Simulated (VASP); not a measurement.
# CF4 in VASP: notebook, part 3 of 3

VASP 6.6.1. The steps go on from the part before.

## Step 5: Single point, LDA

INCAR

```
ALGO = Normal
EDIFF = 1E-6
ENCUT = 1010
GGA = CA
GGA_COMPAT = False
ISIF = 2
ISMEAR = -1
LASPH = True
LCHARG = False
LREAL = Auto
LWAVE = False
NBANDS = 154
NELM = 120
PREC = Accurate
SIGMA = 0.05
```

KPOINTS

```
k-points
0
Gamma
  1 1 1
```

POSCAR

```
CF4
1.0
    8.9958830000      0.0000000000      0.0000000000
    0.0000000000      8.9958830000      0.0000000000
    0.0000000000      0.0000000000      8.9958830000
C F
8 32
Direct
    0.3374099018      0.1170757779      0.5101667063
    0.3453913307      0.5528306671      0.9066147259
    0.8758673273      0.5605564234      0.9050918070
    0.0093709534      0.7511991875      0.4286627561
    0.6831458346      0.3369652540      0.2664996866
    0.5162028008      0.8010775596      0.2342404853
    0.1608735907      0.1021689588      0.9344496810
    0.7001313823      0.9883521162      0.7360366959
    0.4125665040      0.1951670559      0.6107238167
    0.3503491542     -0.0345046729      0.5317988240
    0.1976682000      0.1505799931      0.5160916388
    0.4048963287      0.1390636139      0.3832753272
    0.2471019243      0.6474294964      0.9722558642
    0.4462485784      0.5071319847      0.9979009287
    0.2736585169      0.4355547977      0.8572810473
    0.4009056143      0.6316556140      0.7955194615
    0.9063924019      0.6802889722      0.9779028918
    0.9494787782      0.4451369588      0.9533027497
    0.7317680766      0.5234060959      0.9138513696
    0.9134956513      0.5764081191      0.7606034894
    0.0984672655      0.8233988815      0.5217942474
    0.0934316287      0.6672052093      0.3343974127
   -0.0719662539      0.6592237805      0.5094219211
   -0.0729778277      0.8407179151      0.3522166751
    0.5568324977      0.3891557949      0.3019937009
    0.7184064088      0.2273929085      0.3606649842
    0.6818785882      0.2822291041      0.1265801256
    0.7797122306      0.4447145433      0.2694343624
    0.5284973137      0.7134263529      0.1193879467
    0.5868795759      0.7371260831      0.3477368481
    0.5741181827      0.9332268995      0.2052605620
    0.3719256909      0.8228653041      0.2736362845
    0.2769600272      0.1749911598      0.9894637358
    0.1012907793      0.0357941516      1.0532595855
    0.0634067829      0.1885529192      0.8619609659
    0.2092623926     -0.0013339435      0.8427966438
    0.7399495969      1.1013149015      0.8211978746
    0.5615902297      0.9557260805      0.7644830419
    0.7073902584      1.0322166262      0.5961171349
    0.7936185920      0.8746111971      0.7679290627
```

Launch:

```bash
$ cat potpaw_LDA.64/C_h/POTCAR potpaw_LDA.64/F_h/POTCAR > POTCAR
$ mpirun -np 1 vasp_gam > vasp.out
```

Wall time 8.9 min (1 thread of AMD EPYC 7R13 (Zen 3), shared host); peak memory 0.96 GiB.

The run converged. Its results:

```
Free energy            : -229.4833 eV
Pressure               : -0.5 GPa
Largest force          : 2.696 eV/Å
Band gap on the k mesh : 8.55 eV
```

Forces on the atoms (eV/Å):
```
C    1.550 -2.134  0.557
C   -1.501  1.268 -0.403
C   -0.528 -1.404 -1.810
C    1.359 -1.634  0.317
C    1.139 -1.480 -1.065
C   -0.725  0.554  1.255
C    0.216 -0.492  0.756
C    0.569  0.507  0.463
F   -0.415 -0.476  0.265
F   -0.119  1.620  0.606
F   -0.378  0.388 -0.418
F   -0.594  0.633 -0.900
F    0.554 -0.943  0.207
F    0.508 -0.214  0.361
F   -0.311 -0.005 -0.392
F    0.513 -0.497 -0.093
F   -0.037  0.515  0.458
F    0.736 -0.298  0.796
F    0.282  0.829 -0.009
F   -0.438  0.342  0.864
F   -0.208  0.135 -0.556
F   -0.596  0.857  0.657
F   -0.293  0.133 -0.404
F   -0.361  0.559 -0.273
F   -2.187  0.619  0.345
F    0.196  0.422 -0.389
F   -0.187  0.049  0.758
F    1.051  0.457  0.294
F   -0.132  0.329 -0.182
F   -0.177  0.378 -0.219
F    0.083 -0.320  0.007
F    1.179 -0.515 -0.632
F   -0.285  0.583 -0.743
F   -0.728  0.232 -0.645
F    0.886 -0.498  0.934
F   -0.050  0.025 -0.306
F    0.175  0.137  0.181
F   -0.263 -0.762  0.293
F    0.524 -0.578 -0.156
F   -1.008  0.678 -0.776
```

Stress tensor (GPa, compression positive):
```
-0.08  0.75  0.04
 0.75 -0.91  0.23
 0.04  0.23 -0.44
```

Levels at points of the mesh, in eV from the valence-band top:
```
           k point  band 124  band 125  band 126  band 127  band 128  band 129  band 130  band 131  band 132  band 133
(0.00, 0.00, 0.00)     -0.17     -0.13     -0.10     -0.03      0.00      8.55     10.39     10.44     10.57     10.58
```

Caveat: the k points lie up to 0.70 Å⁻¹ apart.

## Step 6: Single point, LDA

INCAR

```
SYSTEM = CF4
ALGO     = Normal         ! electronic algorithm
EDIFF    = 1E-6           ! SCF threshold, eV
ENCUT    = 1010           ! plane-wave cutoff, eV
GGA      = CA             ! functional
GGA_COMPAT= .FALSE.      
ISIF     = 2              ! what is computed and relaxed
ISMEAR   = -1             ! smearing method
LASPH    = .TRUE.         ! aspherical terms in the spheres
LCHARG   = .FALSE.        ! write CHGCAR
LREAL    = Auto         
LWAVE    = .FALSE.        ! write WAVECAR
NBANDS   = 154            ! bands
NELM     = 120            ! most SCF steps
PREC     = Accurate       ! precision mode
SIGMA    = 0.05           ! smearing width, eV
```

KPOINTS

```
k-points
0
G
  1 1 1
  0 0 0
```

POSCAR

```
CF4
1.0
    8.9958830000      0.0000000000      0.0000000000
    0.0000000000      8.9958830000      0.0000000000
    0.0000000000      0.0000000000      8.9958830000
C F
8 32
Direct
    0.3128986893      0.1293591746      0.5121453892
    0.3419564261      0.5351003342      0.9031687051
    0.8788464679      0.5543535860      0.9091381024
   -0.0372614895      0.6989419493      0.4138115180
    0.6755868212      0.3471032249      0.2516929133
    0.4728385196      0.8515339739      0.2342960663
    0.1909762499      0.1204662177      0.9757463497
    0.6583122524      0.9940880734      0.6868475279
    0.3987157236      0.1890197994      0.6202281644
    0.2990145603     -0.0159183929      0.5185038534
    0.1814163212      0.1914208978      0.5090328543
    0.3814522710      0.1655535093      0.3824527287
    0.2304387463      0.6176269745      0.9564264008
    0.4135669617      0.4772738818      1.0227233947
    0.2863643291      0.4301523263      0.8262890925
    0.4287739180      0.6215732241      0.8202529980
    0.9310147764      0.6521427635      1.0069161638
    0.9594944710      0.4290184743      0.9008009553
    0.7444405402      0.5256515675      0.9477113030
    0.8857607419      0.6195500764      0.7786895405
    0.0275125855      0.7389269069      0.5412809393
    0.0650853285      0.6356352122      0.3281834590
   -0.1362512163      0.5884024948      0.4465487157
   -0.1015798004      0.8094147067      0.3518720730
    0.5886025863      0.4685032031      0.2763819850
    0.6791106554      0.2766932385      0.3812632957
    0.6151035979      0.2616974898      0.1493460953
    0.8109487418      0.3838089046      0.2119858606
    0.4961825315      0.7572019334      0.1259909672
    0.5572549132      0.8198528149      0.3519054216
    0.5182259485      0.9836944300      0.1844510428
    0.3387660778      0.8640396946      0.2826070548
    0.2981252646      0.2090178363      1.0357960414
    0.1018465892      0.0706990075      1.0868527303
    0.1049591241      0.2039933156      0.8775014081
    0.2550944693      0.0145066360      0.9061811942
    0.6957182524      1.1166441360      0.7671286965
    0.5398136014      0.9300365512      0.7447184451
    0.6426495320      1.0381304426      0.5495180406
    0.7632046793      0.8898292697      0.7020544843
```

Potentials or basis: VASP PAW LDA potentials, release 64 (C_h, F_h).

Launch:

```bash
$ cat potpaw_LDA.64/C_h/POTCAR potpaw_LDA.64/F_h/POTCAR > POTCAR
$ mpirun -np 1 vasp_gam > vasp.out
```

It took 7.3 min on 1 thread of AMD EPYC 7R13 (Zen 3), shared host; peak memory 0.96 GiB.

Results (log left out):

```
Free energy            : -229.4032 eV
Pressure               : -0.9 GPa
Largest force          : 3.152 eV/Å
Band gap on the k mesh : 8.61 eV
```

Forces in eV/Å, atoms in the order of the input:
```
C    1.155  1.184 -1.390
C    0.117  1.188  1.892
C    1.447  0.481 -0.239
C    0.482 -2.725  1.510
C   -1.145  0.495  1.041
C    2.132  1.482  0.458
C   -1.027  2.495  0.843
C    0.952  0.186  1.654
F   -1.097 -0.964 -0.353
F    0.267  0.422  0.853
F   -0.198  0.046  0.568
F   -0.312 -0.438  0.681
F    0.234  0.191 -0.046
F    0.027  0.671 -1.209
F   -0.311 -1.377 -1.257
F    0.050 -0.518  0.562
F    0.625 -0.478  0.339
F   -0.427  0.872  0.568
F   -1.534 -0.704  0.032
F   -0.281 -0.010 -0.638
F   -0.256  0.220 -0.470
F   -0.130  0.618 -0.225
F    0.327  1.148 -0.261
F   -0.444  0.777 -0.583
F    0.921 -0.684 -0.794
F    0.279 -0.274 -0.250
F    0.035  0.249  0.065
F   -0.041  0.278 -0.072
F   -0.667 -0.669  0.169
F    0.221 -0.606 -0.168
F   -0.157  0.216 -0.188
F   -1.480 -0.670 -0.645
F   -1.343 -0.752 -0.530
F    0.943  0.424 -1.306
F    1.382 -1.482  1.566
F    0.141 -1.021 -0.533
F   -0.318 -1.137 -0.426
F   -0.743  0.691 -0.419
F   -0.189 -0.567 -0.175
F    0.365  0.747 -0.625
```

Stress tensor (GPa, compression positive):
```
-0.28 -0.13 -0.09
-0.13 -1.12  0.42
-0.09  0.42 -1.27
```

Levels at points of the mesh, in eV from the valence-band top:
```csv
k point,band 125,band 126,band 127,band 128,band 129,band 130,band 131,band 132
"(0.00, 0.00, 0.00)",-0.10,-0.05,-0.03,0.00,8.61,10.39,10.53,10.57
```

Caveat: the k points lie up to 0.70 Å⁻¹ apart.

## Step 7: The runs side by side

| cell | gap on the mesh (eV) | pressure (GPa) | largest force (eV/Å) |
| --- | --- | --- | --- |
| as given, atomic positions A | 8.83 | -0.1 | 0.18 |
| as given, atomic positions B | 8.57 | 0.7 | 3.15 |
| as given, atomic positions C | 8.57 | 0.5 | 3.19 |
| as given, atomic positions D | 8.55 | -0.5 | 2.70 |
| as given, atomic positions E | 8.61 | -0.9 | 3.15 |

Alike in all rows: task single point; level LDA; potentials or basis VASP PAW LDA potentials, release 64 (C_h, F_h); no spin polarisation; k mesh 1 × 1 × 1; cutoff (eV) 1010; smearing fermi-dirac 0.05 eV.

Caveats: all runs use coarse meshes; the atoms stand as in a frame of molecular dynamics (at least some runs).

Absolute energies hang on the potentials; compare differences alone.
